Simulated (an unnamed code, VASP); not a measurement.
## Ta3HN3 in VASP and in the unnamed code

```
CELL_PARAMETERS angstrom
3.12282 0.00000 0.00000
0.00000 3.12282 0.00000
0.00000 0.00000 21.59084
ATOMIC_POSITIONS crystal
Ta 0.00000 0.00000 0.18526
Ta 0.50000 0.50000 0.28904
Ta 0.00000 0.00000 0.38324
N 0.50000 0.50000 0.18526
N 0.00000 0.00000 0.28439
N 0.50000 0.50000 0.39789
H 0.87500 0.87500 0.55768
```

Alike in both runs: task single point; functional PBE; k mesh 9 × 9 × 1; occupations gaussian, width 0.1 eV; collinear spin.

|  | VASP | unnamed code |
| --- | --- | --- |
| version | VASP 6.6.1 | unnamed code |
| potentials or method | VASP PAW PBE potentials, release 64 (Ta_pv, N, H) | scalar-relativistic, plane waves, PAW |
| plane-wave cutoff (eV) | 640 | 420 |
| valence electrons in the cell | 49 | 55 |

The unnamed code gave:

```
gap on the k mesh at the Fermi level (eV)                     : none
rms of the force components (eV/Å)                            : 0.355
net moment per atom (μB)                                      : 0.14
size of the moment on the site where the two differ most (μB) : 0.85
work function, face that differs most (eV)                    : 4.63
```

**Question.** What did VASP give for the same quantities?

**Answer.** gap on the k mesh at the Fermi level (eV): none; rms of the force components (eV/Å): 0.352; net moment per atom (μB): 0.14; size of the moment on the site where the two differ most (μB): 0.36; work function, face that differs most (eV): 4.61.

Site moments also hang on the region over which each program counts them. A gap of «none» marks a metal or a gap that the smearing closes. VASP's potentials hold 49 valence electrons a cell and the unnamed code's 55, so a difference there can come from the potentials and not from the codes. The unnamed code's warnings: vacuum density over bound.

Neither program's run includes spin-orbit coupling.

Cost of the runs:

|  | VASP | unnamed code |
| --- | --- | --- |
| wall time | not given | 95 s |
| run on | 4 cores (one MPI rank each) | 1 thread |
| processor | Intel Xeon Platinum 8375C (Ice Lake) | Arm Neoverse V2 |
| launch command | `mpirun -np 4 vasp_std > vasp.out` | `dft run input.yaml --threads 1 --pin off --max-ram 3072MiB --backend cpu --events-out ev --progress --plain --runs-dir out` |

Each time is that of a single run on a host shared with other jobs, which can slow it. A time includes anything else that the run computed. The unnamed code was a development build.
